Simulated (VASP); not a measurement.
# TaRu (Cmmm) in VASP: relaxation of cell and atoms with LDA

Aim: the relaxation of cell and atoms of TaRu with LDA.

Everything below comes from runs of VASP 6.6.1. Logs are shortened: lines on timing, memory, paths and dates and some standing lists are left out, and cuts for length are marked.

### Step 1. The cell of the first run

Symmetry: Cmmm, No. 65, orthorhombic system. Conventional cell: a = 3.308 Å, b = 4.683 Å, c = 4.162 Å, α = 90.00°, β = 90.00°, γ = 90.00°. Ta (site symmetry mmm) has 8 Ru at 2.66 to 3.13 Å and 6 Ta at 2.87 to 3.31 Å within 3.5 Å. Within 3.5 Å of Ru (site symmetry mmm) lie 8 Ta at 2.66 to 3.13 Å and 6 Ru at 2.87 to 3.31 Å.

### Step 2. Relaxation of cell and atoms, LDA

The input, INCAR:

```
PREC = Accurate
ENCUT = 500
EDIFF = 1E-7
ISMEAR = -1
SIGMA = 0.1
LREAL = False
LASPH = True
NELM = 120
ALGO = Normal
ISIF = 3
LWAVE = False
LCHARG = False
IBRION = 2
NSW = 80
EDIFFG = -0.01
GGA_COMPAT = False
NELMIN = 4
```

The input, KPOINTS:

```
Automatic mesh
0
Gamma
  8 8 5
```

The input, POSCAR:

```
TaRu
1.0
    1.6541220000     -2.3416130000      0.0000000000
    1.6541220000      2.3416130000      0.0000000000
    0.0000000000      0.0000000000      4.1624230000
Ta Ru
1 1
Direct
    0.5000000000      0.5000000000      0.5000000000
    0.0000000000      0.0000000000      0.0000000000
```

Potentials or basis: VASP PAW LDA potentials, release 64 (Ta_pv, Ru_pv).

The run is started by

```console
$ cat potpaw_LDA.64/Ta_pv/POTCAR potpaw_LDA.64/Ru_pv/POTCAR > POTCAR
$ mpirun -np 1 vasp_std > vasp.out
```

OUTCAR:

```text
PREC = Accurate
   ENCUT = 500
   EDIFF = 1E-7
   ISMEAR = -1
   LREAL = False
   LASPH = True
   NELM = 120
   ISIF = 3
   IBRION = 2
   NSW = 80
   EDIFFG = -0.01
   NELMIN = 4

 ion  position               nearest neighbor table
   1  0.500  0.500  0.500-   2 2.66   2 2.66   2 2.66   2 2.66   2 3.13   2 3.13   2 3.13   2 3.13

   2  0.000  0.000  0.000-   1 2.66   1 2.66   1 2.66   1 2.66   1 3.13   1 3.13   1 3.13   1 3.13

  LATTYP: Found a base centered orthorhombic cell.
 ALAT       =     3.3082440000
 B/A-ratio  =     1.4156229105
 C/A-ratio  =     1.2581970979

  Lattice vectors:

 A1 = (   1.6541220000,  -2.3416130000,   0.0000000000)
 A2 = (   1.6541220000,   2.3416130000,   0.0000000000)
 A3 = (   0.0000000000,   0.0000000000,   4.1624230000)

Analysis of symmetry for initial positions (statically):
=====================================================================
 Subroutine PRICEL returns:
 Original cell was already a primitive cell.

 Routine SETGRP: Setting up the symmetry group for a
 base centered orthorhombic supercell.

 Subroutine GETGRP returns: Found  8 space group operations
 (whereof  8 operations were pure point group operations)
 out of a pool of  8 trial point group operations.

The static configuration has the point symmetry D_2h.

Analysis of symmetry for dynamics (positions and initial velocities):
=====================================================================
 Subroutine PRICEL returns:
 Original cell was already a primitive cell.

 Routine SETGRP: Setting up the symmetry group for a
 base centered orthorhombic supercell.

 Subroutine GETGRP returns: Found  8 space group operations
 (whereof  8 operations were pure point group operations)
 out of a pool of  8 trial point group operations.

The dynamic configuration has the point symmetry D_2h.

 Subroutine INISYM returns: Found  8 space group operations
 (whereof  8 operations are pure point group operations),
 and found     1 'primitive' translations

----------------------------------------------------------------------------------------

                                     Primitive cell

  volume of cell :      32.2447

  direct lattice vectors                    reciprocal lattice vectors
     1.654122000 -2.341613000  0.000000000     0.302275165 -0.213528025  0.000000000
     1.654122000  2.341613000  0.000000000     0.302275165  0.213528025  0.000000000
     0.000000000  0.000000000  4.162423000     0.000000000  0.000000000  0.240244684

  length of vectors
     2.866927106  2.866927106  4.162423000     0.370087142  0.370087142  0.240244684

  position of ions in fractional coordinates (direct lattice)
     0.500000000  0.500000000  0.500000000
     0.000000000  0.000000000  0.000000000

  ion indices of the primitive-cell ions
   primitive index   ion index
                 1           1
                 2           2

----------------------------------------------------------------------------------------

 KPOINTS: Automatic mesh

Automatic generation of k-mesh.
 Grid dimensions read from file:
 generate k-points for:    8    8    5

 Generating k-lattice:

  Cartesian coordinates                     Fractional coordinates (reciprocal lattice)
     0.037784396 -0.026691003  0.000000000     0.125000000  0.000000000  0.000000000
     0.037784396  0.026691003  0.000000000     0.000000000  0.125000000  0.000000000
     0.000000000  0.000000000  0.048048937     0.000000000  0.000000000  0.200000000

  Length of vectors
     0.046260893  0.046260893  0.048048937

  Shift w.r.t. Gamma in fractional coordinates (k-lattice)
     0.000000000  0.000000000  0.000000000

 Subroutine IBZKPT returns following result:
 ===========================================

 Found     63 irreducible k-points:

 Following reciprocal coordinates:
            Coordinates               Weight
  0.000000  0.000000  0.000000      1.000000
  0.125000  0.000000  0.000000      4.000000
  0.250000  0.000000  0.000000      4.000000
  0.375000 -0.000000  0.000000      4.000000
  0.500000  0.000000  0.000000      2.000000
  0.125000  0.125000  0.000000      2.000000
[... 16 lines left out ...]
  0.125000  0.000000  0.200000      8.000000
  0.250000  0.000000  0.200000      8.000000
 [... further k-points ...]
   k-points           NKPTS =     63   k-points in BZ     NKDIM =     63   number of bands    NBANDS=     16
   number of dos      NEDOS =    301   number of ions     NIONS =      2
   total plane-waves  NPLWV =  17280
   dimension x,y,z NGX =    24 NGY =   24 NGZ =   30
   dimension x,y,z NGXF=    48 NGYF=   48 NGZF=   60
   ions per type =               1   1
   NGX,Y,Z   is equivalent  to a cutoff of  13.92, 13.92, 11.98 a.u.
   NGXF,Y,Z  is equivalent  to a cutoff of  27.83, 27.83, 23.96 a.u.
 SYSTEM =  unknown system
   PREC   = accura    normal or accurate (medium, high low for compatibility)
   ISTART =      0    job   : 0-new  1-cont  2-samecut
   ICHARG =      2    charge: 1-file 2-atom 10-const
   ISPIN  =      1    spin polarized calculation?
   LNONCOLLINEAR =      F non collinear calculations
   LSORBIT =      F    spin-orbit coupling
   LASPH  =      T    aspherical Exc in radial PAW
   ENCUT  =  500.0 eV  36.75 Ry    6.06 a.u.   5.23  5.23  7.59*2*pi/ulx,y,z
   NELM   =    120;   NELMIN=  4; NELMDL= -5     # of ELM steps
   EDIFF  = 0.1E-06   stopping-criterion for ELM
   LREAL  =      F    real-space projection
   EDIFFG = -.1E-01   stopping-criterion for IOM
   NSW    =     80    number of steps for IOM
   IBRION =      2    ionic relax: 0-MD 1-quasi-New 2-CG
   NFREE  =      1    steps in history (QN), initial steepest desc. (CG)
   ISIF   =      3    stress and relaxation
   ISYM   =      2    0-nonsym 1-usesym 2-fastsym
   POTIM  = 0.5000    time-step for ionic-motion
   TEBEG  =    0.0;   TEEND  =   0.0 temperature during run
   PSTRESS=    0.0 pullay stress
   NELECT =      25.0000    total number of electrons
   NUPDOWN=      -1.0000    fix difference up-down
   EMIN   =  10.00;   EMAX   =-10.00  energy-range for DOS
   EFERMI =   0.00;   METHOD = LEGACY
   ISMEAR =    -1;   SIGMA  =   0.10  broadening in eV -4-tet -1-fermi 0-gaus
   EFERMI_NEDOS =   21; number of points for ismear=-14 and -15
   IALGO  =     38    algorithm
   IMIX   =      4    mixing-type and parameters
     AMIX     =   0.40;   BMIX     =  1.00
     AMIX_MAG =   1.60;   BMIX_MAG =  1.00
  volume/ion in A,a.u.               =      16.12       108.80
  Fermi-wavevector in a.u.,A,eV,Ry     =   1.503956  2.842065 30.774807  2.261884
  Thomas-Fermi vector in A             =   2.614999
   LORBIT       =      0    0 simple, 1 ext, 2 COOP (PROOUT), +10 PAW based schemes
   GGA     = CA    functional components
   LHFCALC =     F    Hartree Fock is set to
   AEXX    =    0.0000 exact exchange contribution
   IVDW    =     0    specifies the selected vdW correction
   LEPSILON=     F    determine dielectric tensor
   LRPA    =     F    only Hartree local field effects (RPA)
 conjugate gradient relaxation of ions
 non-spin polarized calculation
  energy-cutoff  :      500.00
  volume of cell :       32.24
 maximum number of plane-waves:       834
 NGX is ok and might be reduce to    24

--------------------------------------- Ionic step        1  -------------------------------------------

 number of electron      24.9999996 magnetization

 Free energy of the ion-electron system (eV)
  ---------------------------------------------------
  ext. energy  EPLUGINS =         0.00000000
  ---------------------------------------------------
  free energy    TOTEN  =       -23.69267449 eV

  energy without entropy =      -23.61867248  energy(sigma->0) =      -23.65567349

------------------------ aborting loop because EDIFF is reached ----------------------------------------

  FORCE on cell =-STRESS in cart. coord.  units (eV):
  Direction    XX          YY          ZZ          XY          YZ          ZX
  --------------------------------------------------------------------------------------
  -------------------------------------------------------------------------------------
  Total       -2.2657178     -2.7112956     -2.8088579      0.0000000      0.0000000      0.0000000
  in kB     -112.5790369   -134.7189163   -139.5665967      0.0000000      0.0000000      0.0000000
  external PRESSURE =    -128.9548500 kB  Pullay stress =       0.0000000 kB
[... 89 lines left out ...]
  FREE ENERGIE OF THE ION-ELECTRON SYSTEM (eV)
  ---------------------------------------------------
  free  energy   TOTEN  =       -23.7625586969 eV

  energy  without entropy=      -23.6927821274  energy(sigma->0) =      -23.72767041

 E-fermi :  10.0160     XC(G=0): -13.7557

 val. band max:       10.0107241220   @ k =  -0.2500   0.2500   0.0000
 cond. band min:      10.0206099692   @ k =   0.2500   0.0000   0.4000
 fundamental gap:      0.0098858472
 Fermi energy:        10.0159725787

 k-point     1 :       0.0000    0.0000    0.0000
  band No.  band energies     occupation
      1     -33.0472      2.00000
      2     -32.8724      2.00000
      3     -32.8714      2.00000
      4     -24.6418      2.00000
      5     -24.6053      2.00000
      6     -24.5139      2.00000
[... 8 lines left out ...]
     15      13.9707      0.00000
     16      14.5269      0.00000
[... 420 lines left out ...]
  band No.  band energies     occupation
      1     -33.0562      2.00000
      2     -32.9342      2.00000
      3     -32.8840      2.00000
      4     -24.8000      2.00000
      5     -24.6972      2.00000
      6     -24.6184      2.00000
[... 8 lines left out ...]
     15      11.1177      0.00003
     16      11.4744      0.00000

 [... further k-points ...]

[... ionic steps 4 to 52 ...]

--------------------------------------- Ionic step       53  -------------------------------------------

 number of electron      24.9999995 magnetization

------------------------ aborting loop because EDIFF is reached ----------------------------------------

  FORCE on cell =-STRESS in cart. coord.  units (eV):
  Direction    XX          YY          ZZ          XY          YZ          ZX
  --------------------------------------------------------------------------------------
  -------------------------------------------------------------------------------------
  Total        0.0462843      0.0804581      0.0052025      0.0000000      0.0000000      0.0000000
  in kB        2.4376508      4.2374763      0.2739990      0.0000000      0.0000000      0.0000000
  external PRESSURE =       2.3163754 kB  Pullay stress =       0.0000000 kB
[... 57 lines left out ...]
  energy  without entropy=      -23.9780625158  energy(sigma->0) =      -24.01596404

--------------------------------------- Ionic step       55  -------------------------------------------

 number of electron      24.9999995 magnetization

 Free energy of the ion-electron system (eV)
  ---------------------------------------------------
  ext. energy  EPLUGINS =         0.00000000
  ---------------------------------------------------
  free energy    TOTEN  =       -24.05387295 eV

  energy without entropy =      -23.97812830  energy(sigma->0) =      -24.01600062

 E-fermi :   9.8682     XC(G=0): -13.6919

 val. band max:        9.8674687474   @ k =   0.3750   0.2500   0.0000
 cond. band min:       9.8830802190   @ k =  -0.3750   0.3750   0.0000
 fundamental gap:      0.0156114716
 Fermi energy:         9.8682262298

 k-point     1 :       0.0000    0.0000    0.0000
  band No.  band energies     occupation
      1     -33.1056      2.00000
      2     -33.0971      2.00000
      3     -33.0290      2.00000
      4     -24.8041      2.00000
      5     -24.8020      2.00000
      6     -24.7160      2.00000
[... 8 lines left out ...]
     15      14.2520      0.00000
     16      14.2857      0.00000
[... 420 lines left out ...]
  band No.  band energies     occupation
      1     -33.1467      2.00000
      2     -33.0848      2.00000
      3     -33.0806      2.00000
      4     -24.9704      2.00000
      5     -24.8832      2.00000
      6     -24.7988      2.00000
[... 8 lines left out ...]
     15      11.0155      0.00002
     16      11.1869      0.00000

 [... further k-points ...]
[... 5 lines left out ...]
  --------------------------------------------------------------------------------------
  -------------------------------------------------------------------------------------
  Total       -0.0190735      0.0154306     -0.0071937     -0.0000000      0.0000000      0.0000000
  in kB       -1.0036063      0.8119257     -0.3785168     -0.0000000      0.0000000      0.0000000
  external PRESSURE =      -0.1900658 kB  Pullay stress =       0.0000000 kB
[... 17 lines left out ...]
  FREE ENERGIE OF THE ION-ELECTRON SYSTEM (eV)
  ---------------------------------------------------
  free  energy   TOTEN  =       -24.0538729460 eV

  energy  without entropy=      -23.9781282971  energy(sigma->0) =      -24.01600062

 reached required accuracy - stopping structural energy minimisation
```

It took 8.1 min on 1 thread of Intel Xeon 8481C, shared host; peak memory 0.19 GiB.

What came out:

```
Free energy                           : -24.0539 eV
Relaxed volume                        : 15.22 Å³/atom
Relaxed cell                          : a = 3.175 Å, b = 3.175 Å, c = 3.020 Å, α = 90.00°, β = 90.00°, γ = 90.13°
Space group after relaxing (to 0.1 Å) : P4/mmm (No. 123)
Energy gained by relaxing             : 180.6 meV/atom
Ionic steps                           : 55
Pressure after relaxing               : 0.0 GPa
Band gap on the k mesh                : zero (an odd number of electrons rules out a gap without spin polarisation)
```

The path:
| step | energy change (eV) | largest force (eV/Å) | pressure (GPa) | volume (Å³) |
| --- | --- | --- | --- | --- |
| 1 | 0.0000 | 0.0000 | -12.90 | 32.24 |
| 3 | -0.0699 | 0.0000 | -0.69 | 30.69 |
| 5 | -0.0701 | 0.0000 | 0.24 | 30.58 |
| 7 | -0.0738 | 0.0000 | 0.31 | 30.53 |
| 9 | -0.0802 | 0.0000 | -2.84 | 30.93 |
| 11 | -0.1223 | 0.0000 | -13.58 | 32.40 |
| 13 | -0.1258 | 0.0000 | -14.06 | 32.47 |
| 15 | -0.1261 | 0.0000 | -14.11 | 32.48 |
| 17 | -0.1271 | 0.0000 | -14.36 | 32.51 |
| 19 | -0.1309 | 0.0000 | -15.32 | 32.64 |
| 21 | -0.1373 | 0.0000 | -16.52 | 32.80 |
| 23 | -0.1629 | 0.0000 | -16.06 | 32.71 |
| 25 | -0.2556 | 0.0000 | -13.82 | 32.26 |
| 27 | -0.3123 | 0.0000 | -8.36 | 31.43 |
| 29 | -0.3287 | 0.0000 | -3.96 | 30.89 |
| 31 | -0.3299 | 0.0000 | -3.51 | 30.84 |
| 33 | -0.3349 | 0.0000 | -2.22 | 30.69 |
| 35 | -0.3408 | 0.0000 | 0.53 | 30.38 |
| 37 | -0.3456 | 0.0000 | -0.66 | 30.51 |
| 39 | -0.3477 | 0.0000 | -5.35 | 31.05 |
| 41 | -0.3526 | 0.0000 | -3.16 | 30.79 |
| 43 | -0.3576 | 0.0000 | -1.93 | 30.66 |
| 45 | -0.3586 | 0.0000 | -1.23 | 30.58 |
| 47 | -0.3600 | 0.0000 | 0.53 | 30.39 |
| 49 | -0.3609 | 0.0000 | 0.02 | 30.44 |
| 51 | -0.3610 | 0.0000 | -0.19 | 30.46 |
| 53 | -0.3611 | 0.0000 | 0.23 | 30.42 |
| 55 | -0.3612 | 0.0000 | -0.02 | 30.45 |

Final structure:
```cif
data_structure
_symmetry_space_group_name_H-M 'P 1'
_symmetry_Int_Tables_number 1
_cell_length_a 3.1755
_cell_length_b 3.1755
_cell_length_c 3.0196
_cell_angle_alpha 90.000
_cell_angle_beta 90.000
_cell_angle_gamma 90.134
_cell_volume 30.45
loop_
_atom_site_label
_atom_site_type_symbol
_atom_site_fract_x
_atom_site_fract_y
_atom_site_fract_z
_atom_site_occupancy
Ta1 Ta 0.50000 0.50000 0.50000 1
Ru1 Ru 0.00000 0.00000 0.00000 1
```

Levels at points of the mesh, in eV from the Fermi level:
| k point | band 9 | band 10 | band 11 | band 12 | band 13 | band 14 | band 15 | band 16 |
| --- | --- | --- | --- | --- | --- | --- | --- | --- |
| (0.00, 0.00, 0.00) | -6.14 | -2.74 | -2.24 | -2.20 | 0.72 | 1.49 | 4.38 | 4.42 |
| (0.50, 0.00, 0.00) | -4.10 | -2.61 | -2.45 | -2.11 | -1.24 | -0.12 | 0.48 | 0.76 |
| (0.50, 0.50, 0.00) | -3.84 | -3.82 | -0.44 | -0.22 | 0.57 | 0.61 | 1.20 | 4.04 |

Caveat: a cell axis changed by over 15 % at a fixed basis, so the end point is rough; spin-orbit coupling is left out, which moves the levels of the heavy elements.
